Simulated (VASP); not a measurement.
Set up this calculation in VASP 6.6.1, as the native input.

```
Task                   : single point
Functional             : r2SCAN
Potentials or basis    : VASP PAW PBE potentials, release 64 (Li_sv, Si, Rh_pv)
Cutoff                 : 520 eV
k mesh                 : 1 × 1 × 1
Occupations            : fermi-dirac, width 0.05 eV
Spin                   : no spin polarisation
Dipole correction      : no
Further INCAR settings : LREAL = Auto; ALGO = Normal; EDIFF = 1e-06; NBANDS = 144
```

LiSi2Rh2:

```
CELL_PARAMETERS angstrom
7.15578 0.00000 0.00000
0.00000 6.91300 0.00000
0.00000 0.00000 8.40521
ATOMIC_POSITIONS crystal
Li 0.02299 0.97557 0.05098
Li 0.36009 0.56786 0.96908
Li 0.97223 0.97344 0.42393
Li 0.47792 0.42330 0.36755
Li 0.05938 0.02912 0.75966
Li 0.53146 0.49841 0.68857
Si 0.62238 0.27944 0.01431
Si 0.11146 0.35089 0.03798
Si 0.77207 0.59129 0.00050
Si 0.32857 0.88514 0.00535
Si 0.65908 0.10441 0.32943
Si 0.16019 0.33767 0.37972
Si 0.78135 0.64279 0.27375
Si 0.36586 0.79853 0.32476
Si 0.63182 0.17165 0.66531
Si 0.12732 0.33292 0.68497
Si 0.83474 0.68698 0.67576
Si 0.34794 0.85077 0.69215
Rh 0.35807 0.21956 0.16658
Rh 0.86726 0.33609 0.20003
Rh 0.17368 0.65932 0.17496
Rh 0.61823 0.87681 0.13228
Rh 0.39234 0.14425 0.47273
Rh 0.81939 0.41802 0.52602
Rh 0.19312 0.65937 0.53760
Rh 0.65867 0.81121 0.46970
Rh 0.37106 0.16359 0.83617
Rh 0.89804 0.25900 0.85961
Rh 0.10373 0.62455 0.85101
Rh 0.64288 0.87660 0.80773
```

These files were run (other wordings do the same):

POSCAR

```
LiSi2Rh2
1.0
    7.1557842130      0.0000000000      0.0000000000
    0.0000000000      6.9129957470      0.0000000000
    0.0000000000      0.0000000000      8.4052072071
Li Si Rh
6 12 12
Direct
    0.0229883958     -0.0244322442      0.0509803018
    0.3600863194      0.5678580088     -0.0309213079
   -0.0277677462     -0.0265586739      0.4239276810
    0.4779210633      0.4233041806      0.3675459657
    0.0593785373      0.0291190690      0.7596600349
    0.5314581724      0.4984091017      0.6885731496
    0.6223776273      0.2794446967      0.0143125561
    0.1114622767      0.3508898441      0.0379764582
    0.7720747071      0.5912921329      0.0004996902
    0.3285733513      0.8851444763      0.0053538240
    0.6590752124      0.1044120417      0.3294267389
    0.1601920860      0.3376683692      0.3797169923
    0.7813539136      0.6427893438      0.2737469694
    0.3658578741      0.7985250103      0.3247629633
    0.6318245304      0.1716477260      0.6653137587
    0.1273235711      0.3329236823      0.6849682415
    0.8347373009      0.6869814728      0.6757596642
    0.3479422976      0.8507744276      0.6921542630
    0.3580739614      0.2195574908      0.1665753105
    0.8672564481      0.3360916287      0.2000307617
    0.1736776799      0.6593234202      0.1749629680
    0.6182271388      0.8768123433      0.1322751448
    0.3923399472      0.1442500526      0.4727307611
    0.8193930708      0.4180242699      0.5260191559
    0.1931164997      0.6593668168      0.5375953131
    0.6586699458      0.8112112614      0.4696969275
    0.3710564658      0.1635904377      0.8361721284
    0.8980427314      0.2590049330      0.8596099801
    0.1037342628      0.6245483374      0.8510081695
    0.6428785250      0.8765953606      0.8077254769
```

INCAR.step1

```
SYSTEM = LiSi2Rh2
ALGO = Normal
EDIFF = 1E-4
ENCUT = 520
GGA = PE
ISMEAR = -1
LASPH = .TRUE.
LCHARG = .FALSE.
LREAL = Auto
LWAVE = .TRUE.
NBANDS = 144
NELM = 60
PREC = Accurate
SIGMA = 0.05
```

INCAR.step2

```
SYSTEM = LiSi2Rh2
ALGO = Normal
EDIFF = 1E-6
ENCUT = 520
ISIF = 2
ISMEAR = -1
ISTART = 1
LASPH = .TRUE.
LCHARG = .FALSE.
LMIXTAU = .TRUE.
LREAL = Auto
LWAVE = .FALSE.
METAGGA = R2SCAN
NBANDS = 144
NELM = 60
PREC = Accurate
SIGMA = 0.05
```

KPOINTS

```
k-points
0
G
  1 1 1
  0 0 0
```

Potentials or basis: VASP PAW PBE potentials, release 64 (Li_sv, Si, Rh_pv).

Command:

```bash
$ cat potpaw_PBE.64/Li_sv/POTCAR potpaw_PBE.64/Si/POTCAR potpaw_PBE.64/Rh_pv/POTCAR > POTCAR
$ cp INCAR.step1 INCAR
$ mpirun -np 1 vasp_gam > vasp.out
$ cp INCAR.step2 INCAR
$ mpirun -np 1 vasp_gam > vasp.out
```

Results of the run:

```
Largest force : 4.651 eV/Å
```

Caveat: the k points lie up to 0.91 Å⁻¹ apart, too coarse for converged energies, forces and pressures; the atoms stand as in a frame of molecular dynamics; the PAW data sets were made with another functional, which shifts forces and pressure a little.

It took 12 min on 1 thread of Intel(R) Xeon(R) Platinum 8259CL CPU @ 2.50GHz (Skylake/Cascade Lake), with other jobs on the host, peak memory 0.5 GiB.
